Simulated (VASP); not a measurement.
Wanted: the native input for a VASP 6.6.1 run.

| Item | Value |
| --- | --- |
| Task | single point |
| Functional | r2SCAN |
| Potentials or basis | VASP PAW PBE potentials, release 64 (Ag) |
| Cutoff | 520 eV |
| k mesh | 24 × 24 × 12 |
| Occupations | gaussian, width 0.1 eV |
| Spin | no spin polarisation |
| Dipole correction | no |
| Further INCAR settings | ALGO = Normal; EDIFF = 1e-06; NBANDS = 18 |

The system is Ag.

```xyz
2
Lattice="2.9327 0.0000 0.0000 -1.4664 2.5398 0.0000 0.0000 0.0000 4.7153" Properties=species:S:1:pos:R:3 pbc="T T T"
Ag    0.0000    1.6932    1.1788
Ag    1.4664    0.8466    3.5365
```

This cell differs from its parent crystal: biaxial strain in the a-b plane: +1.0 %, then relaxed in part.

One way to write it, as run:

POSCAR

```
Ag
1.0
    2.9327124242      0.0000000000      0.0000000000
   -1.4663562121      2.5398034614      0.0000000000
    0.0000000000      0.0000000000      4.7153499301
Ag
2
Direct
    0.3333333333      0.6666666667      0.2500000000
    0.6666666667      0.3333333333      0.7500000000
```

INCAR.step1

```
SYSTEM = Ag
PREC = Accurate
ENCUT = 520
ISMEAR = 0
SIGMA = 0.1
LREAL = .FALSE.
LASPH = .TRUE.
NELM = 60
NBANDS = 18
GGA = PE
ALGO = Normal
EDIFF = 1E-4
LWAVE = .TRUE.
LCHARG = .FALSE.
```

INCAR.step2

```
SYSTEM = Ag
PREC = Accurate
ENCUT = 520
EDIFF = 1E-6
ISMEAR = 0
SIGMA = 0.1
LREAL = .FALSE.
LASPH = .TRUE.
NELM = 60
ALGO = Normal
ISIF = 2
LWAVE = .FALSE.
LCHARG = .FALSE.
METAGGA = R2SCAN
LMIXTAU = .TRUE.
NBANDS = 18
ISTART = 1
```

KPOINTS

```
Automatic mesh
0
G
  24 24 12
  0 0 0
```

Potentials or basis: VASP PAW PBE potentials, release 64 (Ag).

Command:

```bash
$ cat potpaw_PBE.64/Ag/POTCAR > POTCAR
$ cp INCAR.step1 INCAR
$ mpirun -np 1 vasp_std > vasp.out
$ cp INCAR.step2 INCAR
$ mpirun -np 1 vasp_std > vasp.out
```

It gave:

```
Pressure               : -1.2 GPa
Band gap on the k mesh : zero (bands 11 and 12 overlap by 7.80 eV)
```

Caveat: the cell differs from its parent crystal (biaxial strain in the a-b plane: +1.0 %, then relaxed in part); the PAW data sets were made with another functional, which shifts forces and pressure a little.

It took 13 min on 1 thread of Intel Xeon 8259CL, on a shared host, peak memory 0.34 GiB.
